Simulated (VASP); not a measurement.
# GeH16C40 in VASP: notebook

Runs on GeH16C40. Level: PBEsol. Tasks: single point.

Everything below comes from runs of VASP 6.6.1. Logs are shortened: lines on timing, memory, paths and dates and some standing lists are left out, and cuts for length are marked.

### Step 1. The cell of the first run

The cell holds a slab with vacuum, 57 atoms: a = 5.049 Å, b = 10.097 Å, c = 16.165 Å, α = 90.00°, β = 90.00°, γ = 90.00°.

### Step 2. Single point, PBEsol

INCAR reads:

```
SYSTEM = GeH16C40
  PREC = Accurate
  ENCUT = 520
  EDIFF = 1E-6
  ISMEAR = -1
  SIGMA = 0.02
  LREAL = Auto
  LASPH = .TRUE.
  NELM = 120
  ALGO = Normal
  ISIF = 2
  LWAVE = .FALSE.
  LCHARG = .TRUE.
  GGA = PS
  LELF = .TRUE.
  LVHAR = .TRUE.
  NBANDS = 129
  GGA_COMPAT = .FALSE.
  NELMDL = -8
```

KPOINTS reads:

```
Automatic mesh
0
G
  2 1 1
  0 0 0
```

POSCAR reads:

```
GeH16C40
1.0
    5.0487420000      0.0000000000      0.0000000000
    0.0000000000     10.0974850000      0.0000000000
    0.0000000000      0.0000000000     16.1647000000
H C Ge
16 40 1
Direct
    0.4277867635      0.0000000000      0.0618631957
    0.0722132365      0.0000000000      0.0618631957
    0.9277867635      0.0000000000      0.0618631957
    0.5722132365      0.0000000000      0.0618631957
    0.4277867635      0.2499999752      0.0618631957
    0.0722132365      0.2499999752      0.0618631957
    0.9277867635      0.2499999752      0.0618631957
    0.5722132365      0.2499999752      0.0618631957
    0.4277867635      0.5000000495      0.0618631957
    0.0722132365      0.5000000495      0.0618631957
    0.9277867635      0.5000000495      0.0618631957
    0.5722132365      0.5000000495      0.0618631957
    0.4277867635      0.7500000248      0.0618631957
    0.0722132365      0.7500000248      0.0618631957
    0.9277867635      0.7500000248      0.0618631957
    0.5722132365      0.7500000248      0.0618631957
    0.2499999010      0.0000000000      0.1011278279
    0.7499999010      0.0000000000      0.1011278279
    0.2499999010      0.2499999752      0.1011278279
    0.7499999010      0.2499999752      0.1011278279
    0.2499999010      0.5000000495      0.1011278279
    0.7499999010      0.5000000495      0.1011278279
    0.2499999010      0.7500000248      0.1011278279
    0.7499999010      0.7500000248      0.1011278279
    0.2499999010      0.1250000371      0.1563407301
    0.7499999010      0.1250000371      0.1563407301
    0.2499999010      0.3750000124      0.1563407301
    0.7499999010      0.3750000124      0.1563407301
    0.2499999010      0.6249999876      0.1563407301
    0.7499999010      0.6249999876      0.1563407301
    0.2499999010      0.8749999629      0.1563407301
    0.7499999010      0.8749999629      0.1563407301
    0.0001063631      0.1249753775      0.2056258390
    0.5002543208      0.1249667615      0.2056618434
    0.0009592489      0.3751942192      0.2157664541
    0.4990789785      0.3744932525      0.2176825428
   -0.0016911143      0.6240052845      0.2038748631
    0.5001628128      0.6229431388      0.2089710295
    0.0000142610      0.8746288804      0.2161842781
    0.5023700954      0.8752522039      0.2182353523
    0.0002044074      0.0081152881      0.2689789480
    0.5014013392      0.0088137789      0.2691165936
    0.0004014862      0.2418520057      0.2688556546
    0.5005403326      0.2412715642      0.2689217864
   -0.0047411811      0.5090147695      0.2635279962
    0.4961998454      0.5061080061      0.2711985994
   -0.0004282255      0.7402728501      0.2649082878
    0.5082743384      0.7443939753      0.2737664788
    0.2502625406      0.0562547010      0.3106636684
    0.7509686571      0.0568769352      0.3109478060
    0.2502581831      0.1932065262      0.3106376240
    0.7507404815      0.1939241306      0.3110433228
    0.2385978527      0.5520490498      0.3157582881
    0.7521578643      0.5428569589      0.3149295069
    0.2502995796      0.6945714700      0.3044291574
    0.7615358440      0.6979939064      0.3183694718
   -0.0671274151      0.5518084949      0.4246518030
```

Potentials or basis: VASP PAW PBE potentials, release 64 (H, C, Ge_d).

Started as:

```console
> cat potpaw_PBE.64/H/POTCAR potpaw_PBE.64/C/POTCAR potpaw_PBE.64/Ge_d/POTCAR > POTCAR
> mpirun -np 1 vasp_std > vasp.out
```

OUTCAR:

```text
SYSTEM = GeH16C40
   PREC = Accurate
   ENCUT = 520
   EDIFF = 1E-6
   ISMEAR = -1
   LREAL = Auto
   LASPH = .TRUE.
   NELM = 120
   ISIF = 2
   GGA = PS
   NELMDL = -8

 ion  position               nearest neighbor table
   1  0.428  0.000  0.062-   4 0.73  17 1.10
   2  0.072  0.000  0.062-   3 0.73  17 1.10
   3  0.928  0.000  0.062-   2 0.73  18 1.10
   4  0.572  0.000  0.062-   1 0.73  18 1.10
   5  0.428  0.250  0.062-   8 0.73  19 1.10
   6  0.072  0.250  0.062-   7 0.73  19 1.10
[... 8 lines left out ...]
  15  0.928  0.750  0.062-  14 0.73  24 1.10
  16  0.572  0.750  0.062-  13 0.73  24 1.10
  17  0.250  0.000  0.101-   2 1.10   1 1.10  25 1.55  31 1.55
  18  0.750  0.000  0.101-   4 1.10   3 1.10  26 1.55  32 1.55
  19  0.250  0.250  0.101-   6 1.10   5 1.10  25 1.55  27 1.55
  20  0.750  0.250  0.101-   8 1.10   7 1.10  26 1.55  28 1.55
  21  0.250  0.500  0.101-  10 1.10   9 1.10  29 1.55  27 1.55
  22  0.750  0.500  0.101-  12 1.10  11 1.10  30 1.55  28 1.55
[... 24 lines left out ...]
  47  1.000  0.740  0.265-  55 1.49  37 1.53  56 1.54  39 1.57
  48  0.508  0.744  0.274-  55 1.48  56 1.54  40 1.60  38 1.61
  49  0.250  0.056  0.311-  51 1.38  41 1.51  42 1.51
  50  0.751  0.057  0.311-  52 1.38  42 1.51  41 1.51
  51  0.250  0.193  0.311-  49 1.38  44 1.51  43 1.51
  52  0.751  0.194  0.311-  50 1.38  44 1.51  43 1.51
  53  0.239  0.552  0.316-  55 1.45  45 1.55  46 1.56  57 2.34
  54  0.752  0.543  0.315-  46 1.52  45 1.52  56 1.57  57 2.00
  55  0.250  0.695  0.304-  53 1.45  48 1.48  47 1.49
  56  0.762  0.698  0.318-  47 1.54  48 1.54  54 1.57  57 2.42
  57  0.933  0.552  0.425-  54 2.00  53 2.34  56 2.42

  LATTYP: Found a simple orthorhombic cell.
 ALAT       =     5.0487420000
 B/A-ratio  =     2.0000001981
 C/A-ratio  =     3.2017282721

  Lattice vectors:

 A1 = (   5.0487420000,   0.0000000000,   0.0000000000)
 A2 = (   0.0000000000,  10.0974850000,   0.0000000000)
 A3 = (   0.0000000000,   0.0000000000,  16.1647000000)

Analysis of symmetry for initial positions (statically):
=====================================================================
 Subroutine PRICEL returns:
 Original cell was already a primitive cell.

 Routine SETGRP: Setting up the symmetry group for a
 simple orthorhombic supercell.

 Subroutine GETGRP returns: Found  1 space group operations
 (whereof  1 operations were pure point group operations)
 out of a pool of  8 trial point group operations.

The static configuration has the point symmetry C_1 .

Analysis of symmetry for dynamics (positions and initial velocities):
=====================================================================
 Subroutine PRICEL returns:
 Original cell was already a primitive cell.

 Routine SETGRP: Setting up the symmetry group for a
 simple orthorhombic supercell.

 Subroutine GETGRP returns: Found  1 space group operations
 (whereof  1 operations were pure point group operations)
 out of a pool of  8 trial point group operations.

The dynamic configuration has the point symmetry C_1 .

 Subroutine INISYM returns: Found  1 space group operations
 (whereof  1 operations are pure point group operations),
 and found     1 'primitive' translations

----------------------------------------------------------------------------------------

                                     Primitive cell

  volume of cell :     824.0699

  direct lattice vectors                    reciprocal lattice vectors
     5.048742000  0.000000000  0.000000000     0.198069143  0.000000000  0.000000000
     0.000000000 10.097485000  0.000000000     0.000000000  0.099034562  0.000000000
     0.000000000  0.000000000 16.164700000     0.000000000  0.000000000  0.061863196

  length of vectors
     5.048742000 10.097485000 16.164700000     0.198069143  0.099034562  0.061863196

  position of ions in fractional coordinates (direct lattice)
     0.427786764  0.000000000  0.061863196
     0.072213236  0.000000000  0.061863196
     0.927786764  0.000000000  0.061863196
     0.572213236  0.000000000  0.061863196
[... 51 lines left out ...]
   IALGO  =     38    algorithm
   IMIX   =      4    mixing-type and parameters
     AMIX     =   0.40;   BMIX     =  1.00
     AMIX_MAG =   1.60;   BMIX_MAG =  1.00
  volume/ion in A,a.u.               =      14.46        97.56
  Fermi-wavevector in a.u.,A,eV,Ry     =   1.003856  1.897012 13.710952  1.007727
  Thomas-Fermi vector in A             =   2.136434
   LORBIT       =      0    0 simple, 1 ext, 2 COOP (PROOUT), +10 PAW based schemes
   GGA     = PS    functional components
   LHFCALC =     F    Hartree Fock is set to
   AEXX    =    0.0000 exact exchange contribution
   IVDW    =     0    specifies the selected vdW correction
   LEPSILON=     F    determine dielectric tensor
   LRPA    =     F    only Hartree local field effects (RPA)
 non-spin polarized calculation
  energy-cutoff  :      520.00
  volume of cell :      824.07
 maximum number of plane-waves:     22199
 NGX is ok and might be reduce to    40

 number of electron     190.0000005 magnetization

 Free energy of the ion-electron system (eV)
  ---------------------------------------------------
  ext. energy  EPLUGINS =         0.00000000
  ---------------------------------------------------
  free energy    TOTEN  =      -401.15345488 eV

  energy without entropy =     -401.15301310  energy(sigma->0) =     -401.15323399

 E-fermi :   0.7518     XC(G=0):  -5.5312

 val. band max:        0.6213591253   @ k =   0.0000   0.0000   0.0000
 cond. band min:       0.8823067270   @ k =   0.0000   0.0000   0.0000
 fundamental gap:      0.2609476017
 Fermi energy:         0.7518456186

 k-point     1 :       0.0000    0.0000    0.0000
  band No.  band energies     occupation
      1     -23.5984      2.00000
      2     -23.5943      2.00000
      3     -23.4871      2.00000
      4     -23.4687      2.00000
      5     -23.4274      2.00000
      6     -20.8431      2.00000
[... 99 lines left out ...]
    106       4.4194      0.00000
    107       4.4585      0.00000

 k-point     2 :       0.5000    0.0000    0.0000
  band No.  band energies     occupation
      1     -23.5985      2.00000
      2     -23.5943      2.00000
      3     -23.4869      2.00000
      4     -23.4688      2.00000
      5     -23.4275      2.00000
      6     -19.7816      2.00000
[... 99 lines left out ...]
    106       4.8727      0.00000
    107       5.0508      0.00000
 [bands above 107 left out]

------------------------ aborting loop because EDIFF is reached ----------------------------------------

  FORCE on cell =-STRESS in cart. coord.  units (eV):
  Direction    XX          YY          ZZ          XY          YZ          ZX
  --------------------------------------------------------------------------------------
  -------------------------------------------------------------------------------------
  Total      149.0143595    -20.0201890     -9.2656583      0.7792836      1.5860204     -0.1366444
  in kB      289.7174535    -38.9237533    -18.0145252      1.5151027      3.0835806     -0.2656674
  external PRESSURE =      77.5930583 kB  Pullay stress =       0.0000000 kB

 VOLUME and BASIS-vectors are now :
 -----------------------------------------------------------------------------
  energy-cutoff  :      520.00
  volume of cell :      824.07
      direct lattice vectors                 reciprocal lattice vectors
     5.048742000  0.000000000  0.000000000     0.198069143  0.000000000  0.000000000
     0.000000000 10.097485000  0.000000000     0.000000000  0.099034562  0.000000000
     0.000000000  0.000000000 16.164700000     0.000000000  0.000000000  0.061863196

 POSITION                                       TOTAL-FORCE (eV/Angst)
 -----------------------------------------------------------------------------------
      2.15978      0.00000      1.00000        -8.929944     -0.044285      0.014057
      0.36459      0.00000      1.00000         8.917968     -0.077081      0.042184
      4.68416      0.00000      1.00000        -8.921655     -0.077172      0.024037
      2.88896      0.00000      1.00000         8.939272     -0.036122      0.023368
      2.15978      2.52437      1.00000        -8.945923      0.037359      0.022585
      0.36459      2.52437      1.00000         8.935389      0.047641      0.026017
[... 49 lines left out ...]
      3.84480      7.04798      5.14635         0.004565     -0.061961      0.280053
      4.70983      5.57188      6.86437        -0.350603      0.520034     -0.009245
 -----------------------------------------------------------------------------------
    total drift:                               -0.023476      0.007755     -0.054074

  FREE ENERGIE OF THE ION-ELECTRON SYSTEM (eV)
  ---------------------------------------------------
  free  energy   TOTEN  =      -401.1534548838 eV

  energy  without entropy=     -401.1530130973  energy(sigma->0) =     -401.15323399
```

Run time: 11 min. Hardware: 1 thread of Oxide Virtual Turin-like, shared host; peak memory 0.77 GiB.

Results:

| Property | Result |
| --- | --- |
| Free energy | -401.1535 eV |
| Largest force | 8.973 eV/Å |
| Band gap on the k mesh | 0.26 eV |

Forces in eV/Å, atoms in the order of the input:
```
H   -8.930 -0.044  0.014
H    8.918 -0.077  0.042
H   -8.922 -0.077  0.024
H    8.939 -0.036  0.023
H   -8.946  0.037  0.023
H    8.935  0.048  0.026
H   -8.909  0.072  0.033
H    8.936  0.037  0.026
H   -8.972 -0.076  0.009
H    8.920 -0.030  0.046
H   -8.888 -0.009  0.058
H    8.950 -0.077  0.011
H   -8.927  0.090 -0.012
H    8.922  0.020  0.045
H   -8.908  0.053  0.029
H    8.932  0.062  0.010
C    0.111 -0.194  1.260
C   -0.082 -0.180  1.219
C    0.054  0.193  1.156
C   -0.096  0.203  1.201
C    0.307 -0.199  1.199
C   -0.326 -0.219  1.258
C    0.276  0.196  1.330
C   -0.260  0.159  1.321
C    0.030 -0.013 -3.750
C    0.038  0.007 -3.776
C    0.055 -0.216  0.765
C   -0.036 -0.102  0.905
C    0.296 -0.100 -3.319
C   -0.519  0.218 -3.440
C    0.083 -0.062  1.004
C    0.103  0.060  0.908
C   -0.019 -0.004 -0.024
C    0.022  0.008 -0.022
C   -0.086 -0.052  0.003
C   -0.145  0.015 -0.014
C   -0.018  0.037  0.012
C   -0.254 -0.015 -0.111
C   -0.066  0.019 -0.020
C   -0.069  0.017 -0.010
C    0.019 -0.061 -0.002
C   -0.044 -0.048 -0.008
C    0.022  0.059  0.000
C   -0.037  0.048  0.027
C    0.072 -0.099  0.165
C    0.352  0.001  0.010
C    0.079  0.153  0.145
C    0.007 -0.013 -0.127
C    0.005 -0.045  0.093
C   -0.012 -0.078  0.027
C   -0.009  0.089  0.068
C    0.005  0.042  0.012
C    0.284  0.186 -0.305
C    0.160 -0.233  0.010
C   -0.005 -0.227  0.152
C    0.005 -0.062  0.280
Ge  -0.351  0.520 -0.009
```

Caveat: the k points lie up to 0.62 Å⁻¹ apart; there is no dipole correction, which matters where the two faces differ; the PAW data sets were made with another functional, which shifts forces and pressure a little.

### Step 3. Single point, PBEsol

INCAR reads:

```
PREC = Accurate
ENCUT = 520
EDIFF = 1E-6
ISMEAR = -1
SIGMA = 0.02
LREAL = Auto
LASPH = T
NELM = 120
ALGO = Normal
ISIF = 2
LWAVE = F
LCHARG = F
GGA = PS
NBANDS = 129
GGA_COMPAT = F
NELMDL = -8
```

KPOINTS reads:

```
Automatic mesh
0
Gamma
  2 1 1
```

POSCAR reads:

```
GeH16C40
1.0
    5.0487420000      0.0000000000      0.0000000000
    0.0000000000     10.0974850000      0.0000000000
    0.0000000000      0.0000000000     16.1647000000
H C Ge
16 40 1
Direct
    0.4277867635      0.0000000000      0.0618631957
    0.0722132365      0.0000000000      0.0618631957
    0.9277867635      0.0000000000      0.0618631957
    0.5722132365      0.0000000000      0.0618631957
    0.4277867635      0.2499999752      0.0618631957
    0.0722132365      0.2499999752      0.0618631957
    0.9277867635      0.2499999752      0.0618631957
    0.5722132365      0.2499999752      0.0618631957
    0.4277867635      0.5000000495      0.0618631957
    0.0722132365      0.5000000495      0.0618631957
    0.9277867635      0.5000000495      0.0618631957
    0.5722132365      0.5000000495      0.0618631957
    0.4277867635      0.7500000248      0.0618631957
    0.0722132365      0.7500000248      0.0618631957
    0.9277867635      0.7500000248      0.0618631957
    0.5722132365      0.7500000248      0.0618631957
    0.2499999010      0.0000000000      0.1011278279
    0.7499999010      0.0000000000      0.1011278279
    0.2499999010      0.2499999752      0.1011278279
    0.7499999010      0.2499999752      0.1011278279
    0.2499999010      0.5000000495      0.1011278279
    0.7499999010      0.5000000495      0.1011278279
    0.2499999010      0.7500000248      0.1011278279
    0.7499999010      0.7500000248      0.1011278279
    0.2499999010      0.1250000371      0.1563407301
    0.7499999010      0.1250000371      0.1563407301
    0.2499999010      0.3750000124      0.1563407301
    0.7499999010      0.3750000124      0.1563407301
    0.2499999010      0.6249999876      0.1563407301
    0.7499999010      0.6249999876      0.1563407301
    0.2499999010      0.8749999629      0.1563407301
    0.7499999010      0.8749999629      0.1563407301
    0.0009188428      0.1262683728      0.2056860319
    0.4976146533      0.1266297499      0.2062014761
   -0.0008487263      0.3752982054      0.2148722834
    0.5002622435      0.3751741151      0.2166764617
    0.0015178038      0.6250127631      0.2057665159
    0.4990591716      0.6226197910      0.2067993220
    0.0005262697      0.8759066243      0.2175622808
    0.4992057427      0.8752793394      0.2174492567
    0.0011042355      0.0102524540      0.2701227366
    0.4963969242      0.0104483443      0.2700156514
   -0.0013597447      0.2427131112      0.2667142601
    0.4971331472      0.2435584703      0.2682371464
   -0.0007641508      0.5088070940      0.2645500999
    0.4996147555      0.5063251889      0.2687979362
    0.0015500891      0.7427050399      0.2705594907
    0.4980955652      0.7407904047      0.2693894721
    0.2478803631      0.0592189045      0.3126069151
    0.7488746702      0.0595893928      0.3104218451
    0.2463142304      0.2063492048      0.3158823857
    0.7483656325      0.1978000462      0.3105907317
    0.2489970769      0.5445957087      0.3172074953
    0.7528320916      0.5486001712      0.3139190953
    0.2496701158      0.6970122758      0.3125310708
    0.7506713554      0.6926168249      0.3099870087
    0.0573790461      0.4235895374      0.4022152592
```

Potentials or basis: VASP PAW PBE potentials, release 64 (H, C, Ge_d).

Started as:

```console
> cat potpaw_PBE.64/H/POTCAR potpaw_PBE.64/C/POTCAR potpaw_PBE.64/Ge_d/POTCAR > POTCAR
> mpirun -np 1 vasp_std > vasp.out
```

Run time: 16 min. Hardware: 1 thread of Oxide Virtual Turin-like, shared host; peak memory 0.78 GiB.

It converged, with:

```yaml
Free_energy: -400.5428 eV
Largest_force: 8.959 eV/Å
Band_gap_on_the_k_mesh: 0.04 eV (least direct gap 0.24 eV)
```

Forces in eV/Å, atoms in the order of the input:
```
H   -8.939 -0.061  0.033
H    8.943 -0.055  0.036
H   -8.940 -0.048  0.038
H    8.941 -0.062  0.030
H   -8.919  0.041  0.033
H    8.939  0.056  0.030
H   -8.941  0.046  0.024
H    8.920  0.039  0.022
H   -8.922 -0.021  0.048
H    8.947 -0.057  0.020
H   -8.948 -0.048  0.023
H    8.930 -0.025  0.032
H   -8.952  0.072  0.034
H    8.959  0.045  0.045
H   -8.949  0.043  0.052
H    8.938  0.064  0.039
C    0.022 -0.185  1.220
C   -0.054 -0.164  1.245
C    0.017  0.236  1.121
C   -0.030  0.183  1.152
C   -0.070 -0.236  1.160
C    0.024 -0.196  1.163
C    0.079  0.184  1.260
C   -0.077  0.171  1.331
C   -0.042 -0.035 -3.745
C   -0.189 -0.081 -3.416
C    0.084 -0.014  0.518
C   -0.142 -0.005  0.418
C    0.224  0.125 -3.483
C   -0.125  0.027 -3.225
C    0.000  0.102  1.152
C   -0.021  0.170  1.254
C   -0.022 -0.029 -0.034
C    0.002 -0.046 -0.034
C   -0.034 -0.035  0.005
C   -0.049 -0.041  0.005
C   -0.050  0.002  0.012
C   -0.073  0.045 -0.013
C   -0.037 -0.053  0.017
C   -0.028 -0.054  0.023
C   -0.036 -0.044  0.002
C    0.050 -0.032 -0.016
C    0.086  0.067  0.118
C   -0.028  0.085  0.094
C    0.179 -0.099 -0.101
C    0.077 -0.097  0.031
C   -0.026  0.092  0.046
C    0.073  0.004 -0.079
C   -0.001  0.228  0.066
C    0.007 -0.037  0.016
C    0.020 -0.469 -0.157
C    0.009  0.076  0.056
C    0.072  0.081 -0.024
C    0.086 -0.360  0.341
C   -0.032 -0.017  0.082
C   -0.030  0.307 -0.025
Ge   0.077  0.120 -0.094
```

Levels at points of the mesh, in eV from the valence-band top:
| k point | band 93 | band 94 | band 95 | band 96 | band 97 | band 98 |
| --- | --- | --- | --- | --- | --- | --- |
| (0.00, 0.00, 0.00) | -0.58 | -0.53 | -0.44 | 0.04 | 0.34 | 0.67 |
| (0.50, 0.00, 0.00) | -1.36 | -1.21 | 0.00 | 0.24 | 0.35 | 0.99 |

Caveat: the k points lie up to 0.62 Å⁻¹ apart; there is no dipole correction, which matters where the two faces differ; the PAW data sets were made with another functional, which shifts forces and pressure a little.
